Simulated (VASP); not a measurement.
# HfC in VASP: notebook, part 3 of 3

VASP 6.6.1. Earlier steps stand in the parts before.

### 5 Single point, r2SCAN

This run uses another cell than the first one, of 12.55 Å³/atom.

POSCAR reads:

```
HfC
1.0
    3.3299329653      0.0000000000      0.0000000000
   -1.6649664827      2.8838065409      0.0000000000
    0.0000000000      0.0000000000      5.2274907433
Hf C
2 2
Direct
    0.3333333333      0.6666666667      0.2500000000
    0.6666666667      0.3333333333      0.7500000000
    0.0000000000      0.0000000000      0.0000000000
    0.0000000000      0.0000000000      0.5000000000
```

INCAR.step1 reads:

```
SYSTEM = HfC
ALGO = Normal
EDIFF = 1E-4
ENCUT = 520
GGA = PE
ISMEAR = 0
LASPH = .TRUE.
LCHARG = .FALSE.
LREAL = .FALSE.
LWAVE = .TRUE.
NBANDS = 22
NELM = 60
PREC = Accurate
SIGMA = 0.05
```

INCAR.step2 reads:

```
SYSTEM = HfC
ALGO = Normal
EDIFF = 1E-6
ENCUT = 520
ISIF = 2
ISMEAR = 0
ISTART = 1
LASPH = .TRUE.
LCHARG = .FALSE.
LMIXTAU = .TRUE.
LREAL = .FALSE.
LWAVE = .FALSE.
METAGGA = R2SCAN
NBANDS = 22
NELM = 60
PREC = Accurate
SIGMA = 0.05
```

KPOINTS reads:

```
k-points
0
G
  12 12 8
  0 0 0
```

Potentials or basis: VASP PAW PBE potentials, release 64 (Hf_pv, C).

Run with:

```
$ cat potpaw_PBE.64/Hf_pv/POTCAR potpaw_PBE.64/C/POTCAR > POTCAR
$ cp INCAR.step1 INCAR
$ mpirun -np 1 vasp_std > vasp.out
$ cp INCAR.step2 INCAR
$ mpirun -np 1 vasp_std > vasp.out
```

OUTCAR:

```text
SYSTEM = HfC
   EDIFF = 1E-6
   ENCUT = 520
   ISIF = 2
   ISMEAR = 0
   ISTART = 1
   LASPH = .TRUE.
   LREAL = .FALSE.
   METAGGA = R2SCAN
   NELM = 60
   PREC = Accurate

 ion  position               nearest neighbor table
   1  0.333  0.667  0.250-   3 2.32   4 2.32   3 2.32   4 2.32   3 2.32   4 2.32   2 3.24   2 3.24
                             2 3.24   2 3.24   2 3.24   2 3.24
   2  0.667  0.333  0.750-   3 2.32   4 2.32   3 2.32   4 2.32   3 2.32   4 2.32   1 3.24   1 3.24
                             1 3.24   1 3.24   1 3.24   1 3.24
   3  0.000  0.000  0.000-   1 2.32   2 2.32   2 2.32   1 2.32   2 2.32   1 2.32
   4  0.000  0.000  0.500-   1 2.32   2 2.32   2 2.32   1 2.32   2 2.32   1 2.32

  LATTYP: Found a hexagonal cell.
 ALAT       =     3.3299329653
 C/A-ratio  =     1.5698486419

  Lattice vectors:

 A1 = (   3.3299329653,   0.0000000000,   0.0000000000)
 A2 = (  -1.6649664827,   2.8838065409,   0.0000000000)
 A3 = (   0.0000000000,   0.0000000000,   5.2274907433)

Analysis of symmetry for initial positions (statically):
=====================================================================
 Subroutine PRICEL returns:
 Original cell was already a primitive cell.

 Routine SETGRP: Setting up the symmetry group for a
 hexagonal supercell.

 Subroutine GETGRP returns: Found 24 space group operations
 (whereof 12 operations were pure point group operations)
 out of a pool of 24 trial point group operations.

The static configuration has the point symmetry D_3d.
 The point group associated with its full space group is D_6h.

Analysis of symmetry for dynamics (positions and initial velocities):
=====================================================================
 Subroutine PRICEL returns:
 Original cell was already a primitive cell.

 Routine SETGRP: Setting up the symmetry group for a
 hexagonal supercell.

[... 121 lines left out ...]
   NUPDOWN=      -1.0000    fix difference up-down
   EMIN   =  10.00;   EMAX   =-10.00  energy-range for DOS
   EFERMI =   0.00;   METHOD = LEGACY
   ISMEAR =     0;   SIGMA  =   0.05  broadening in eV -4-tet -1-fermi 0-gaus
   EFERMI_NEDOS =   21; number of points for ismear=-14 and -15
   IALGO  =     38    algorithm
   IMIX   =      4    mixing-type and parameters
     AMIX     =   0.40;   BMIX     =  1.00
     AMIX_MAG =   1.60;   BMIX_MAG =  1.00
  volume/ion in A,a.u.               =      12.55        84.69
  Fermi-wavevector in a.u.,A,eV,Ry     =   1.347605  2.546604 24.708706  1.816039
  Thomas-Fermi vector in A             =   2.475342
   LORBIT       =      0    0 simple, 1 ext, 2 COOP (PROOUT), +10 PAW based schemes
   METAGGA = R2SCAN    functional components
   LHFCALC =     F    Hartree Fock is set to
   AEXX    =    0.0000 exact exchange contribution
   IVDW    =     0    specifies the selected vdW correction
   LEPSILON=     F    determine dielectric tensor
   LRPA    =     F    only Hartree local field effects (RPA)
 non-spin polarized calculation
 Gauss-broadening in eV      SIGMA  =   0.05
  energy-cutoff  :      520.00
  volume of cell :       50.20
 maximum number of plane-waves:      1387
 NGX is ok and might be reduce to    28

 number of electron      28.0000000 magnetization

 Free energy of the ion-electron system (eV)
  ---------------------------------------------------
  ext. energy  EPLUGINS =         0.00000000
  ---------------------------------------------------
  free energy    TOTEN  =      -113.73765539 eV

  energy without entropy =     -113.73712337  energy(sigma->0) =     -113.73738938

 E-fermi :   6.5741     XC(G=0): -13.1530

 val. band max:        6.5673322228   @ k =   0.3333   0.2500   0.0000
 cond. band min:       6.5911763483   @ k =   0.3333   0.3333   0.1250
 fundamental gap:      0.0238441255
 Fermi energy:         6.5740513170

 k-point     1 :       0.0000    0.0000    0.0000
  band No.  band energies     occupation
      1     -25.4241      2.00000
      2     -24.8270      2.00000
      3     -24.8270      2.00000
      4     -24.7434      2.00000
      5     -24.7434      2.00000
      6     -24.6767      2.00000
[... 589 lines left out ...]
     21      13.0380      0.00000
     22      13.7686      0.00000

 [... further k-points ...]
[... 5 lines left out ...]
  --------------------------------------------------------------------------------------
  -------------------------------------------------------------------------------------
  Total       -1.1346950     -1.1346950     -0.6716815      0.0000000     -0.0000000      0.0000000
  in kB      -36.2155297    -36.2155297    -21.4377430      0.0000000     -0.0000000      0.0000000
  external PRESSURE =     -31.2896008 kB  Pullay stress =       0.0000000 kB

 VOLUME and BASIS-vectors are now :
 -----------------------------------------------------------------------------
  energy-cutoff  :      520.00
  volume of cell :       50.20
      direct lattice vectors                 reciprocal lattice vectors
     3.329932965  0.000000000  0.000000000     0.300306346  0.173381949  0.000000000
    -1.664966483  2.883806541  0.000000000     0.000000000  0.346763899  0.000000000
     0.000000000  0.000000000  5.227490743     0.000000000  0.000000000  0.191296369

 POSITION                                       TOTAL-FORCE (eV/Angst)
 -----------------------------------------------------------------------------------
     -0.00000      1.92254      1.30687        -0.000000     -0.000000      0.000000
      1.66497      0.96127      3.92062         0.000000      0.000000      0.000000
      0.00000      0.00000      0.00000         0.000000      0.000000      0.000000
      0.00000      0.00000      2.61375         0.000000      0.000000      0.000000
 -----------------------------------------------------------------------------------
    total drift:                                0.000000     -0.000000      0.000000

  FREE ENERGIE OF THE ION-ELECTRON SYSTEM (eV)
  ---------------------------------------------------
  free  energy   TOTEN  =      -113.7376553893 eV

  energy  without entropy=     -113.7371233653  energy(sigma->0) =     -113.73738938
```

OSZICAR.step1:

```text
N       E                     dE             d eps       ncg     rms          rms(c)
DAV:   1     0.863941820744E+02    0.86394E+02   -0.15459E+04  4188   0.125E+03
DAV:   2    -0.419845353927E+02   -0.12838E+03   -0.12253E+03  5338   0.286E+02
DAV:   3    -0.472882212174E+02   -0.53037E+01   -0.52272E+01  5396   0.421E+01
DAV:   4    -0.473455716274E+02   -0.57350E-01   -0.57307E-01  5206   0.478E+00
DAV:   5    -0.473462930416E+02   -0.72141E-03   -0.72132E-03  5572   0.457E-01    0.752E+01
DAV:   6    -0.416413024285E+02    0.57050E+01   -0.50267E+01  4888   0.241E+01    0.562E+01
DAV:   7    -0.413633755051E+02    0.27793E+00   -0.34486E+00  4744   0.847E+00    0.280E+01
DAV:   8    -0.413370441416E+02    0.26331E-01   -0.17349E-01  5216   0.280E+00    0.582E+00
DAV:   9    -0.413128067198E+02    0.24237E-01   -0.23634E-01  4826   0.173E+00    0.373E+00
DAV:  10    -0.413103625954E+02    0.24441E-02   -0.72643E-03  5188   0.478E-01    0.143E+00
DAV:  11    -0.413089123916E+02    0.14502E-02   -0.58779E-03  4896   0.304E-01    0.468E-01
DAV:  12    -0.413088764524E+02    0.35939E-04   -0.40347E-04  4924   0.938E-02
   1 F= -.41308876E+02 E0= -.41308580E+02  d E =-.593389E-03
```

Run time: 3.9 min. Hardware: 1 thread of Intel Xeon 6975P-C (Granite Rapids), shared host; peak memory 0.25 GiB.

Results:

```
Free energy            : -113.7377 eV
Pressure               : -3.1 GPa
Band gap on the k mesh : zero (bands 14 and 15 overlap by 1.53 eV)
```

Caveat: the cell stands under tension; the PAW data sets were made with another functional, which shifts forces and pressure a little; spin-orbit coupling is left out, which moves the levels of the heavy elements.

### 6 Relaxation of shape and atoms at fixed volume, PBE (12.80 Å³/atom)

This run uses another cell than the first one, of 12.80 Å³/atom.

INCAR reads:

```
SYSTEM = HfC
ALGO = Normal
EDIFF = 1E-6
EDIFFG = -0.01
ENCUT = 600
GGA = PE
IBRION = 2
ISIF = 4
ISMEAR = 0
LASPH = .True.
LCHARG = .False.
LREAL = .False.
LWAVE = .False.
NELM = 60
NSW = 60
PREC = Accurate
SIGMA = 0.05
```

KPOINTS reads:

```
k-points
0
Gamma
  12 12 8
  0 0 0
```

POSCAR reads:

```
HfC
1.0
    3.3519861442      0.0000000000      0.0000000000
   -1.6759930721      2.9029051540      0.0000000000
    0.0000000000      0.0000000000      5.2621108962
Hf C
2 2
Direct
    0.3333333333      0.6666666667      0.2500000000
    0.6666666667      0.3333333333      0.7500000000
    0.0000000000      0.0000000000      0.0000000000
    0.0000000000      0.0000000000      0.5000000000
```

Potentials or basis: VASP PAW PBE potentials, release 64 (Hf_pv, C).

Run with:

```
$ cat potpaw_PBE.64/Hf_pv/POTCAR potpaw_PBE.64/C/POTCAR > POTCAR
$ mpirun -np 1 vasp_std > vasp.out
```

Wall time 63 s (1 thread of Intel Xeon 6975P-C (Granite Rapids), shared host); peak memory 0.25 GiB.

It converged, with:

* Free energy: -41.2927 eV
* Energy gained by relaxing: 0.0 meV/atom
* Ionic steps: 2
* Pressure after relaxing: -5.2 GPa
* Band gap on the k mesh: zero (bands 14 and 15 overlap by 1.34 eV)

Stress tensor (GPa, compression positive):
```
-5.26  0.00  0.00
 0.00 -5.26  0.00
 0.00  0.00 -5.16
```

Final structure:
```
Hf C
1.0
     3.35065    0.00000    0.00000
    -1.67532    2.90175    0.00000
     0.00000    0.00000    5.26631
Hf C
2 2
Direct
  0.33333 0.66667 0.25000
  0.66667 0.33333 0.75000
  0.00000 0.00000 0.00000
  0.00000 0.00000 0.50000
```

Levels at points of the mesh, in eV from the Fermi level:
```tsv
k point	band 11	band 12	band 13	band 14	band 15	band 16	band 17	band 18
(0.00, 0.00, 0.00)	-3.08	-1.26	-1.26	0.91	1.36	1.36	1.87	2.07
(0.50, 0.00, 0.00)	-3.48	-3.41	-1.82	-1.19	1.21	4.16	4.53	4.61
(0.00, 0.00, 0.50)	-2.65	-2.65	-2.65	-2.65	3.80	3.80	3.87	3.87
(0.50, 0.00, 0.50)	-3.08	-3.08	-2.43	-2.43	1.17	1.17	4.59	4.59
```

Caveat: spin-orbit coupling is left out, which moves the levels of the heavy elements.

### 7 Relaxation of shape and atoms at fixed volume, PBE (13.05 Å³/atom)

This run uses another cell than the first one, of 13.05 Å³/atom.

INCAR reads:

```
SYSTEM = HfC
PREC = Accurate
ENCUT = 600
EDIFF = 1E-6
ISMEAR = 0
SIGMA = 0.05
LREAL = .FALSE.
LASPH = .TRUE.
NELM = 60
ALGO = Normal
ISIF = 4
LWAVE = .FALSE.
LCHARG = .FALSE.
GGA = PE
IBRION = 2
NSW = 60
EDIFFG = -0.01
```

KPOINTS reads:

```
Automatic mesh
0
G
  12 12 8
  0 0 0
```

POSCAR reads:

```
HfC
1.0
    3.3717222487      0.0000000000      0.0000000000
   -1.6858611244      2.9199971219      0.0000000000
    0.0000000000      0.0000000000      5.3026627894
Hf C
2 2
Direct
    0.3333333333      0.6666666667      0.2500000000
    0.6666666667      0.3333333333      0.7500000000
    0.0000000000      0.0000000000      0.0000000000
    0.0000000000      0.0000000000      0.5000000000
```

Run with:

```
$ cat potpaw_PBE.64/Hf_pv/POTCAR potpaw_PBE.64/C/POTCAR > POTCAR
$ mpirun -np 1 vasp_std > vasp.out
```

It took 67 s on 1 thread of Intel Xeon 6975P-C (Granite Rapids), shared host; peak memory 0.24 GiB.

It converged, with:

* Free energy: -41.2479 eV
* Energy gained by relaxing: 0.0 meV/atom
* Ionic steps: 2
* Pressure after relaxing: -9.2 GPa
* Band gap on the k mesh: zero (bands 14 and 15 overlap by 1.30 eV)

Stress tensor (GPa, compression positive):
```
-9.26  0.00  0.00
 0.00 -9.26  0.00
 0.00  0.00 -9.15
```

Final structure:
```
Hf C
1.0
     3.37055    0.00000    0.00000
    -1.68528    2.91898    0.00000
     0.00000    0.00000    5.30635
Hf C
2 2
Direct
  0.33333 0.66667 0.25000
  0.66667 0.33333 0.75000
  0.00000 0.00000 0.00000
  0.00000 0.00000 0.50000
```

Levels at points of the mesh, in eV from the Fermi level:
```csv
k point,band 12,band 13,band 14,band 15,band 16,band 17
"(0.00, 0.00, 0.00)",-1.24,-1.24,0.89,1.33,1.33,1.84
"(0.50, 0.00, 0.00)",-3.39,-1.80,-1.20,1.15,4.06,4.41
"(0.00, 0.00, 0.50)",-2.60,-2.60,-2.60,3.70,3.70,3.74
"(0.50, 0.00, 0.50)",-3.04,-2.40,-2.40,1.13,1.13,4.48
```

Caveat: spin-orbit coupling is left out, which moves the levels of the heavy elements.

### 8 Overview

| task | level | cell | cutoff (eV) | gap on the mesh (eV) | pressure (GPa) |
| --- | --- | --- | --- | --- | --- |
| single point | PBE | a = 3.429, b = 3.429, c = 5.424 Å, angles 90.0, 90.0, 120.0°, 4 atoms | 520 | none | -19.0 |
| single point | PBE | a = 3.363, b = 3.338, c = 5.227 Å, angles 90.0, 90.0, 120.2°, 4 atoms | 520 | none | -3.0 |
| single point | PBE | a = 3.330, b = 3.405, c = 5.227 Å, angles 90.0, 90.0, 119.3°, 4 atoms | 520 | none | -7.3 |
| single point | r2SCAN | a = 3.330, b = 3.330, c = 5.227 Å, angles 90.0, 90.0, 120.0°, 4 atoms | 520 | none | -3.1 |
| relaxation of shape and atoms at fixed volume | PBE | relaxed from a = 3.352, b = 3.352, c = 5.262 Å, angles 90.0, 90.0, 120.0°, 4 atoms | 600 | none | -5.2 |
| relaxation of shape and atoms at fixed volume | PBE | relaxed from a = 3.372, b = 3.372, c = 5.303 Å, angles 90.0, 90.0, 120.0°, 4 atoms | 600 | none | -9.2 |

Alike in all rows: potentials or basis VASP PAW PBE potentials, release 64 (Hf_pv, C); no spin polarisation; k mesh 12 × 12 × 8; smearing gaussian 0.05 eV.

Caveats: spin-orbit coupling is left out, which moves the levels of the heavy elements; the cell stands under tension (at least some runs); the stress differs along the axes, from -13 to -4 GPa (at least some runs); the PAW data sets were made with another functional, which shifts forces and pressure a little (at least some runs).

Absolute energies hang on the potentials; compare differences alone.

The gap in the log of VASP goes by the Fermi energy; the results here count the filled bands.